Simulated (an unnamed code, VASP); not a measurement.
# EuCr2Si2: VASP beside the unnamed code

INCAR

```
ALGO = Normal ; EDIFF = 1E-6
ENCUT = 520 ; GGA = PE
ISIF = 2 ; ISMEAR = -1
ISPIN = 2 ; KPAR = 2
LASPH = True ; LCHARG = False
LMAXMIX = 6 ; LORBIT = 11
LREAL = False ; LWAVE = False
MAGMOM = 7.23 -0.23 -0.23 3.28 3.28 ; NBANDS = 36
NELM = 150 ; PREC = Accurate
SIGMA = 0.1
```

File KPOINTS:

```
k-points
0
Gamma
  7 7 4
```

Contents of POSCAR:

```
EuCr2Si2
1.0
    2.0872953300      3.6152989000      0.0000000000
   -2.0872953300      3.6152989000      0.0000000000
    0.0000000000      0.0000000000      7.2478701600
Eu Si Cr
1 2 2
Direct
    0.0000000000      0.0000000000      0.0000000000
    0.3333300000      0.3333400000      0.2617000000
    0.6666700000      0.6666600000      0.7383000000
    0.3333300000      0.3333400000      0.6298000000
    0.6666700000      0.6666600000      0.3702000000
```

Input for the unnamed code:

```yaml
crystal:
  lattice:
    - [2.08729533, 3.6152989, 0.0]
    - [-2.08729533, 3.6152989, 0.0]
    - [0.0, 0.0, 7.24787016]
  atoms:
    - { symbol: Eu, position: [0.0, 0.0, 0.0] }
    - { symbol: Si, position: [0.33333, 0.33334, 0.2617] }
    - { symbol: Si, position: [0.66667, 0.66666, 0.7383] }
    - { symbol: Cr, position: [0.33333, 0.33334, 0.6298] }
    - { symbol: Cr, position: [0.66667, 0.66666, 0.3702] }
kpoints:
  mp_grid: { grid: [7, 7, 4], shift: [0, 0, 0] }
  band_path:
    path:
      - [0.0, 0.0, 0.0]
      - [0.5, 0.5, 0.0]
      - [0.33333333, 0.66666667, 0.0]
      - [0.0, 0.0, 0.0]
      - [0.0, 0.0, 0.5]
      - [0.5, 0.5, 0.5]
      - [0.33333333, 0.66666667, 0.5]
      - [0.0, 0.0, 0.5]
      - [0.5, 0.5, 0.5]
      - [0.5, 0.5, 0.0]
      - [0.33333333, 0.66666667, 0.5]
    npoints: 6
magnetization:
  spin_polarized: true
scf:
  occupations: { method: fermi_dirac }
  lower_state_search: "off"
  max_iter: 200
hamiltonian:
  pseudopotentials: { kind: paw }
  xc: pbe
basis:
  ecutwfc: 420
  fft_grid_basis: typed
output:
  forces: true
  stress: true
  eigenvalues: true
  bader: true
  populations: true
  elf: true
  write_potential: true
  volumetric_format: npy
  dos:
    e_range: [-12, 8]
    de: 0.05
    projected: { site_lists: { Cr: [Cr], Eu: [Eu], Si: [Si] } }
checkpoint:
  read: saved_state
```

Alike in both runs: task single point; functional PBE; k mesh 7 × 7 × 4; collinear spin.

|  | VASP | unnamed code |
| --- | --- | --- |
| version | VASP 6.6.1 | unnamed code |
| potentials or method | VASP PAW PBE potentials, release 64 (Eu, Si, Cr_pv) | PAW plane waves |
| plane-wave cutoff (eV) | 520 | 420 |
| occupations | fermi-dirac, width 0.1 eV | fermi-dirac |
| valence electrons in the cell | 49 | 53 |

```tsv
	VASP	unnamed code	unnamed code less VASP
pressure (GPa)	-3.8	-3.8	+0.02
traceless stress, the component that is largest in VASP (GPa)	-1.15	-1.14	+0.005
rms of the force components (eV/Å)	0.358	0.365	+0.0071
net moment per atom (μB)	2.59	2.59	0.000
size of the moment on the site where the two differ most (μB)	6.40	6.57	+0.167
```

Site moments also hang on the region over which each program counts them. Atom by atom the forces differ by 0.007 eV/Å (rms over components). VASP's potentials hold 49 valence electrons a cell and the unnamed code's 53, so a difference there can come from the potentials and not from the codes. The unnamed code's warnings: structure snapped to symmetry.

Spin-orbit coupling is off throughout.
